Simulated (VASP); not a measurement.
# SiO2 (P3_121) in VASP: single point with PBE

Aim: the single point of SiO2 with PBE.

Everything below comes from runs of VASP 6.6.1. Logs are shortened: lines on timing, memory, paths and dates and some standing lists are left out, and cuts for length are marked.

## 1. The cell of the first run

Symmetry: P3_121, No. 152, trigonal system. The conventional cell has a = 4.916 Å, b = 4.916 Å, c = 5.409 Å, α = 90.00°, β = 90.00°, γ = 120.00°. Si (site symmetry 2) has 4 O at 1.62 to 1.63 Å within 2.2 Å. O (site symmetry 1) has 2 Si at 1.62 to 1.63 Å within 2.2 Å.

## 2. Single point, PBE

INCAR reads:

```
SYSTEM = SiO2
PREC     = Accurate       ! precision mode
ENCUT    = 600            ! plane-wave cutoff, eV
EDIFF    = 1E-6           ! SCF threshold, eV
ISMEAR   = -1             ! smearing method
SIGMA    = 0.02           ! smearing width, eV
LREAL    = .False.        ! projectors in reciprocal space
LASPH    = .True.         ! aspherical terms in the spheres
NELM     = 120            ! most SCF steps
ALGO     = Normal         ! electronic algorithm
ISIF     = 2              ! what is computed and relaxed
LWAVE    = .False.        ! write WAVECAR
LCHARG   = .False.        ! write CHGCAR
GGA      = PE             ! functional
NBANDS   = 34             ! bands
GGA_COMPAT= .False.
```

KPOINTS reads:

```
regular mesh
0
Gamma
  5 5 4
  0 0 0
```

POSCAR reads:

```
SiO2
1.0
    4.9158000000      0.0000000000      0.0000000000
   -2.4579000000      4.2572076799      0.0000000000
    0.0000000000      0.0000000000      5.4091000000
Si O
3 6
Direct
    0.5337779807      0.0000000000      0.3333333333
    0.0000000000      0.5337779807      0.6666666667
    0.4662220193      0.4662220193      0.0000000000
    0.1360610292      0.4096167292      0.8869526613
    0.5903832708      0.7264443000      0.2202859946
    0.2735557000      0.8639389708      0.5536193279
    0.4096167292      0.1360610292      0.1130473387
    0.7264443000      0.5903832708      0.7797140054
    0.8639389708      0.2735557000      0.4463806721
```

Potentials or basis: VASP PAW PBE potentials, release 64 (Si, O).

Started as:

```sh
$ cat potpaw_PBE.64/Si/POTCAR potpaw_PBE.64/O/POTCAR > POTCAR
$ mpirun -np 1 vasp_std > vasp.out
```

OUTCAR:

```text
SYSTEM = SiO2
   PREC = Accurate
   ENCUT = 600
   EDIFF = 1E-6
   ISMEAR = -1
   LREAL = .False.
   LASPH = .True.
   NELM = 120
   ISIF = 2
   GGA = PE

 ion  position               nearest neighbor table
   1  0.534  0.000  0.333-   5 1.62   9 1.62   7 1.63   6 1.63   3 3.06   3 3.06   2 3.06   2 3.06

   2  0.000  0.534  0.667-   8 1.62   6 1.62   9 1.63   4 1.63   3 3.06   3 3.06   1 3.06   1 3.06

   3  0.466  0.466  0.000-   7 1.62   4 1.62   5 1.63   8 1.63   1 3.06   1 3.06   2 3.06   2 3.06

   4  0.136  0.410  0.887-   3 1.62   2 1.63
   5  0.590  0.726  0.220-   1 1.62   3 1.63
   6  0.274  0.864  0.554-   2 1.62   1 1.63
   7  0.410  0.136  0.113-   3 1.62   1 1.63
   8  0.726  0.590  0.780-   2 1.62   3 1.63
   9  0.864  0.274  0.446-   1 1.62   2 1.63

  LATTYP: Found a hexagonal cell.
 ALAT       =     4.9158000000
 C/A-ratio  =     1.1003498922

  Lattice vectors:

 A1 = (   4.9158000000,   0.0000000000,   0.0000000000)
 A2 = (  -2.4579000000,   4.2572076799,   0.0000000000)
 A3 = (   0.0000000000,   0.0000000000,   5.4091000000)

Analysis of symmetry for initial positions (statically):
=====================================================================
 Subroutine PRICEL returns:
 Original cell was already a primitive cell.

 Routine SETGRP: Setting up the symmetry group for a
 hexagonal supercell.

 Subroutine GETGRP returns: Found  6 space group operations
 (whereof  2 operations were pure point group operations)
 out of a pool of 24 trial point group operations.

The static configuration has the point symmetry C_2 .
 The point group associated with its full space group is D_3 .

Analysis of symmetry for dynamics (positions and initial velocities):
=====================================================================
 Subroutine PRICEL returns:
 Original cell was already a primitive cell.

 Routine SETGRP: Setting up the symmetry group for a
 hexagonal supercell.

 Subroutine GETGRP returns: Found  6 space group operations
 (whereof  2 operations were pure point group operations)
 out of a pool of 24 trial point group operations.

The dynamic configuration has the point symmetry C_2 .
 The point group associated with its full space group is D_3 .

 Subroutine INISYM returns: Found  6 space group operations
 (whereof  2 operations are pure point group operations),
 and found     1 'primitive' translations

----------------------------------------------------------------------------------------

                                     Primitive cell

  volume of cell :     113.1994

  direct lattice vectors                    reciprocal lattice vectors
     4.915800000  0.000000000  0.000000000     0.203425689  0.117447876  0.000000000
    -2.457900000  4.257207680  0.000000000     0.000000000  0.234895752  0.000000000
     0.000000000  0.000000000  5.409100000     0.000000000  0.000000000  0.184873639

  length of vectors
     4.915800000  4.915800000  5.409100000     0.234895752  0.234895752  0.184873639

  position of ions in fractional coordinates (direct lattice)
     0.533777981  0.000000000  0.333333333
     1.000000000  0.533777981  0.666666667
     0.466222019  0.466222019  0.000000000
     0.136061029  0.409616729  0.886952661
     0.590383271  0.726444300  0.220285995
     0.273555700  0.863938971  0.553619328
     0.409616729  0.136061029  0.113047339
     0.726444300  0.590383271  0.779714005
     0.863938971  0.273555700  0.446380672

  ion indices of the primitive-cell ions
   primitive index   ion index
                 1           1
                 2           2
                 3           3
                 4           4
                 5           5
                 6           6
                 7           7
                 8           8
                 9           9

----------------------------------------------------------------------------------------

 KPOINTS: regular mesh

Automatic generation of k-mesh.
 Grid dimensions read from file:
 generate k-points for:    5    5    4

 Generating k-lattice:

  Cartesian coordinates                     Fractional coordinates (reciprocal lattice)
     0.040685138  0.023489575  0.000000000     0.200000000  0.000000000  0.000000000
     0.000000000  0.046979150  0.000000000     0.000000000  0.200000000  0.000000000
     0.000000000  0.000000000  0.046218410     0.000000000  0.000000000  0.250000000

  Length of vectors
     0.046979150  0.046979150  0.046218410

  Shift w.r.t. Gamma in fractional coordinates (k-lattice)
     0.000000000  0.000000000  0.000000000

 Subroutine IBZKPT returns following result:
 ===========================================

 Found     17 irreducible k-points:

 Following reciprocal coordinates:
            Coordinates               Weight
  0.000000  0.000000  0.000000      1.000000
  0.200000  0.000000  0.000000      6.000000
  0.400000 -0.000000  0.000000      6.000000
  0.200000  0.200000  0.000000      6.000000
  0.400000  0.200000  0.000000      6.000000
  0.000000  0.000000  0.250000      2.000000
[... 9 lines left out ...]
  0.200000  0.200000  0.500000      6.000000
  0.400000  0.200000  0.500000      6.000000
   k-points           NKPTS =     17   k-points in BZ     NKDIM =     17   number of bands    NBANDS=     34
   number of dos      NEDOS =    301   number of ions     NIONS =      9
   total plane-waves  NPLWV =  76800
   dimension x,y,z NGX =    40 NGY =   40 NGZ =   48
   dimension x,y,z NGXF=    80 NGYF=   80 NGZF=   96
   ions per type =               3   6
   NGX,Y,Z   is equivalent  to a cutoff of  13.53, 13.53, 14.75 a.u.
   NGXF,Y,Z  is equivalent  to a cutoff of  27.05, 27.05, 29.51 a.u.
 SYSTEM =  SiO2
   PREC   = accura    normal or accurate (medium, high low for compatibility)
   ISTART =      0    job   : 0-new  1-cont  2-samecut
   ICHARG =      2    charge: 1-file 2-atom 10-const
   ISPIN  =      1    spin polarized calculation?
   LNONCOLLINEAR =      F non collinear calculations
   LSORBIT =      F    spin-orbit coupling
   LASPH  =      T    aspherical Exc in radial PAW
   ENCUT  =  600.0 eV  44.10 Ry    6.64 a.u.   9.82  9.82 10.80*2*pi/ulx,y,z
   NELM   =    120;   NELMIN=  2; NELMDL= -5     # of ELM steps
   EDIFF  = 0.1E-05   stopping-criterion for ELM
   LREAL  =      F    real-space projection
   EDIFFG = 0.1E-04   stopping-criterion for IOM
   NSW    =      0    number of steps for IOM
   IBRION =     -1    ionic relax: 0-MD 1-quasi-New 2-CG
   NFREE  =      0    steps in history (QN), initial steepest desc. (CG)
   ISIF   =      2    stress and relaxation
   ISYM   =      2    0-nonsym 1-usesym 2-fastsym
   POTIM  = 0.5000    time-step for ionic-motion
   TEBEG  =    0.0;   TEEND  =   0.0 temperature during run
   PSTRESS=    0.0 pullay stress
   NELECT =      48.0000    total number of electrons
   NUPDOWN=      -1.0000    fix difference up-down
   EMIN   =  10.00;   EMAX   =-10.00  energy-range for DOS
   EFERMI =   0.00;   METHOD = LEGACY
   ISMEAR =    -1;   SIGMA  =   0.02  broadening in eV -4-tet -1-fermi 0-gaus
   EFERMI_NEDOS =   21; number of points for ismear=-14 and -15
   IALGO  =     38    algorithm
   IMIX   =      4    mixing-type and parameters
     AMIX     =   0.40;   BMIX     =  1.00
     AMIX_MAG =   1.60;   BMIX_MAG =  1.00
  volume/ion in A,a.u.               =      12.58        84.88
  Fermi-wavevector in a.u.,A,eV,Ry     =   1.229912  2.324196 20.581295  1.512683
  Thomas-Fermi vector in A             =   2.364781
   LORBIT       =      0    0 simple, 1 ext, 2 COOP (PROOUT), +10 PAW based schemes
   GGA     = PE    functional components
   LHFCALC =     F    Hartree Fock is set to
   AEXX    =    0.0000 exact exchange contribution
   IVDW    =     0    specifies the selected vdW correction
   LEPSILON=     F    determine dielectric tensor
   LRPA    =     F    only Hartree local field effects (RPA)
 non-spin polarized calculation
  energy-cutoff  :      600.00
  volume of cell :      113.20
 maximum number of plane-waves:      3800
 NGX is ok and might be reduce to    40
   NGX = 19   NGY = 19   NGZ = 21

 number of electron      47.9999988 magnetization

 Free energy of the ion-electron system (eV)
  ---------------------------------------------------
  ext. energy  EPLUGINS =         0.00000000
  ---------------------------------------------------
  free energy    TOTEN  =       -71.10579148 eV

  energy without entropy =      -71.10579148  energy(sigma->0) =      -71.10579148

 E-fermi :   1.5711     XC(G=0):  -9.2471

 val. band max:        1.0876663271   @ k =   0.4000   0.2000   0.0000
 cond. band min:       6.9477503219   @ k =   0.0000   0.0000   0.0000
 fundamental gap:      5.8600839948
 Fermi energy:         1.5711094469

 k-point     1 :       0.0000    0.0000    0.0000
  band No.  band energies     occupation
      1     -18.2227      2.00000
      2     -16.7176      2.00000
      3     -16.7176      2.00000
      4     -16.0776      2.00000
      5     -16.0776      2.00000
      6     -16.0671      2.00000
[... 26 lines left out ...]
     33      13.3808      0.00000
     34      13.3811      0.00000

 k-point     2 :       0.2000    0.0000    0.0000
  band No.  band energies     occupation
      1     -18.1065      2.00000
      2     -16.8439      2.00000
      3     -16.7039      2.00000
      4     -16.1233      2.00000
      5     -16.0975      2.00000
      6     -16.0639      2.00000
[... 26 lines left out ...]
     33      13.2392      0.00000
     34      13.4542      0.00000
[... 516 lines left out ...]
     33      12.4799      0.00000
     34      13.0241      0.00000

 k-point    17 :       0.4000    0.2000    0.5000
  band No.  band energies     occupation
      1     -17.6421      2.00000
      2     -17.1564      2.00000
      3     -16.8724      2.00000
      4     -16.1791      2.00000
      5     -16.1258      2.00000
      6     -16.1205      2.00000
[... 26 lines left out ...]
     33      12.5070      0.00000
     34      12.7688      0.00000

------------------------ aborting loop because EDIFF is reached ----------------------------------------

  FORCE on cell =-STRESS in cart. coord.  units (eV):
  Direction    XX          YY          ZZ          XY          YZ          ZX
  --------------------------------------------------------------------------------------
  -------------------------------------------------------------------------------------
  Total        1.5096515      1.5096515      1.7042834      0.0000000     -0.0000000      0.0000000
  in kB       21.3669850     21.3669850     24.1217236      0.0000000     -0.0000000      0.0000000
  external PRESSURE =      22.2852312 kB  Pullay stress =       0.0000000 kB

 VOLUME and BASIS-vectors are now :
 -----------------------------------------------------------------------------
  energy-cutoff  :      600.00
  volume of cell :      113.20
      direct lattice vectors                 reciprocal lattice vectors
     4.915800000  0.000000000  0.000000000     0.203425689  0.117447876  0.000000000
    -2.457900000  4.257207680  0.000000000     0.000000000  0.234895752  0.000000000
     0.000000000  0.000000000  5.409100000     0.000000000  0.000000000  0.184873639

 POSITION                                       TOTAL-FORCE (eV/Angst)
 -----------------------------------------------------------------------------------
      2.62395      0.00000      1.80303         0.024895     -0.000000      0.000000
     -1.31197      2.27240      3.60607        -0.012447      0.021560      0.000000
      1.14593      1.98480      0.00000        -0.012447     -0.021560      0.000000
     -0.33795      1.74382      4.79762        -0.002915      0.024394     -0.000585
      1.11668      3.09262      1.19155        -0.019668     -0.014721     -0.000585
     -0.77873      3.67797      2.99458         0.022583     -0.009673     -0.000585
      1.67917      0.57924      0.61148         0.022583      0.009673      0.000585
      2.11995      2.51338      4.21755        -0.002915     -0.024394      0.000585
      3.57458      1.16458      2.41452        -0.019668      0.014721      0.000585
 -----------------------------------------------------------------------------------
    total drift:                                0.000001      0.000002     -0.000000

  FREE ENERGIE OF THE ION-ELECTRON SYSTEM (eV)
  ---------------------------------------------------
  free  energy   TOTEN  =       -71.1057914825 eV

  energy  without entropy=      -71.1057914825  energy(sigma->0) =      -71.10579148
```

Run time: 2.6 min. Hardware: 1 thread of Intel Xeon 8481C, shared host; peak memory 0.27 GiB.

Results:

| Quantity | Value |
| --- | --- |
| Free energy | -71.1058 eV |
| Pressure | 2.2 GPa |
| Largest force | 0.025 eV/Å |
| Band gap on the k mesh | 5.86 eV (least direct gap 6.13 eV) |

Forces in eV/Å, atoms in the order of the input:
```
Si   0.025  0.000  0.000
Si  -0.012  0.022  0.000
Si  -0.012 -0.022  0.000
O   -0.003  0.024 -0.001
O   -0.020 -0.015 -0.001
O    0.023 -0.010 -0.001
O    0.023  0.010  0.001
O   -0.003 -0.024  0.001
O   -0.020  0.015  0.001
```

Stress tensor (GPa, compression positive):
```
2.14 0.00 0.00
0.00 2.14 0.00
0.00 0.00 2.41
```
